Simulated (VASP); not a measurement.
# ZnSb2C: single point with PBE

ZnSb2C:

```
Zn Sb C
1.0
     7.65476    0.00000    0.00000
     0.00000    7.65476    0.00000
     0.00000    0.00000    5.97090
Zn Sb C
4 8 4
Direct
  0.03371 0.05938 0.03650
  0.98896 0.49178 0.96907
  0.54682 0.99069 0.98434
  0.50687 0.50816 0.01266
  0.97211 0.28093 0.34211
  0.26807 0.97670 0.72947
  0.04840 0.73628 0.25447
  0.29152 0.46708 0.70941
  0.50859 0.25143 0.27129
  0.76490 0.98187 0.68992
  0.50191 0.74077 0.31372
  0.72320 0.52225 0.72262
  0.25765 0.22965 0.48236
  0.26825 0.74666 0.49446
  0.70770 0.24020 0.53337
  0.79102 0.70858 0.45202
```

* Program: VASP 6.6.1
* Task: single point
* Functional: PBE
* Potentials or basis: VASP PAW PBE potentials, release 64 (Zn, Sb, C)
* Cutoff: 520 eV
* k mesh: 2 × 2 × 2
* Occupations: fermi-dirac, width 0.146 eV
* Spin: no spin polarisation

| Quantity | Value |
| --- | --- |
| Pressure | 2.3 GPa |
| Largest force | 2.715 eV/Å |
| Band gap on the k mesh | zero (filled and empty bands touch) |

Forces on the atoms (eV/Å):
```
Zn  -0.382 -0.728 -0.483
Zn   0.936 -0.634 -0.111
Zn  -0.823 -0.382  1.398
Zn  -0.661  0.472  1.352
Sb   0.273  0.209  0.427
Sb  -0.343  0.829 -0.905
Sb  -0.515  0.715  0.494
Sb  -2.049 -0.095 -0.995
Sb  -0.448 -1.157  0.766
Sb   1.418 -0.340 -1.103
Sb   1.899  0.916 -1.157
Sb   1.611 -0.495 -2.128
C    0.379  0.030  0.532
C   -1.030 -0.774  1.397
C    0.558  0.621 -0.299
C   -0.824  0.814  0.817
```

Stress tensor (GPa, compression positive):
```
 3.52 -0.09 -0.91
-0.09 -0.22  0.59
-0.91  0.59  3.50
```

Levels at points of the mesh, in eV from the Fermi level:
| k point | band 48 | band 49 | band 50 | band 51 | band 52 | band 53 | band 54 | band 55 | band 56 | band 57 |
| --- | --- | --- | --- | --- | --- | --- | --- | --- | --- | --- |
| (0.00, 0.00, 0.00) | -1.82 | -1.03 | -0.33 | -0.23 | -0.07 | 0.16 | 0.25 | 0.48 | 0.58 | 0.90 |
| (0.50, 0.00, 0.00) | -2.05 | -1.84 | -1.44 | -0.65 | -0.32 | 0.56 | 0.64 | 0.75 | 0.94 | 1.35 |
| (0.00, 0.50, 0.00) | -2.02 | -1.97 | -1.46 | -0.57 | -0.49 | 0.34 | 0.51 | 0.72 | 1.02 | 1.13 |
| (0.50, 0.50, 0.00) | -2.33 | -1.45 | -1.41 | -1.20 | -1.08 | 0.19 | 0.52 | 0.66 | 0.84 | 0.95 |
| (0.00, 0.00, 0.50) | -1.44 | -1.23 | -1.09 | -0.67 | -0.20 | 0.03 | 0.08 | 0.49 | 0.56 | 1.21 |
| (0.50, 0.00, 0.50) | -2.06 | -1.81 | -1.66 | -0.10 | 0.03 | 0.22 | 0.31 | 0.48 | 0.71 | 1.62 |
| (0.00, 0.50, 0.50) | -2.07 | -1.80 | -1.68 | -0.26 | -0.04 | 0.14 | 0.34 | 0.68 | 0.79 | 1.33 |
| (0.50, 0.50, 0.50) | -1.60 | -1.16 | -1.13 | -0.95 | -0.86 | 0.76 | 0.79 | 0.88 | 1.17 | 1.21 |

Wall time 10 min on 1 thread of Intel Xeon 8259CL, with other jobs on the host, peak memory 0.47 GiB.

Caveat: the k points lie up to 0.53 Å⁻¹ apart; the atoms stand as in a frame of molecular dynamics; spin-orbit coupling is left out, which moves the levels of the heavy elements; forces of over 1 eV/Å act on the atoms, so gaps and moduli don't describe the material at rest.
